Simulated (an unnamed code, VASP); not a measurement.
# Two plane-wave programs on TePb

```
Pb Te
1.0
     0.00000    3.60291    3.60291
     3.60291    0.00000    3.60291
     3.60291    3.60291    0.00000
Pb Te
1 1
Direct
  0.00000 0.00000 0.00000
  0.25694 0.25694 0.24306
```

Alike in both runs: task single point; functional PBEsol; k mesh 8 × 8 × 8; occupations gaussian, width 0.05 eV; no spin polarisation.

|  | VASP | unnamed code |
| --- | --- | --- |
| version | VASP 6.6.1 | unnamed code |
| potentials or method | VASP PAW PBE potentials, release 64 (Pb_d, Te) | scalar-relativistic, plane waves, PAW |
| plane-wave cutoff (eV) | 500 | 420 |
| valence electrons in the cell | 20 | 30 |

|  | VASP | unnamed code | unnamed code less VASP |
| --- | --- | --- | --- |
| gap on the k mesh at the Fermi level (eV) | 0.44 | 0.44 | +0.003 |
| least direct gap on the mesh (eV) | 1.11 | 1.11 | +0.001 |
| pressure (GPa) | 0.0 | 0.0 | +0.03 |
| traceless stress, the component that is largest in VASP (GPa) | -0.42 | -0.42 | +0.003 |
| rms of the force components (eV/Å) | 0.093 | 0.093 | -0.0005 |

VASP's potentials were made for PBE, not for PBEsol. Atom by atom the forces differ by 0.000 eV/Å (rms over components). With one functional, cell and mesh, what is left measures potentials, basis and numerics. VASP's potentials hold 20 valence electrons a cell and the unnamed code's 30, so a difference there can come from the potentials and not from the codes.

Spin-orbit coupling is off throughout.
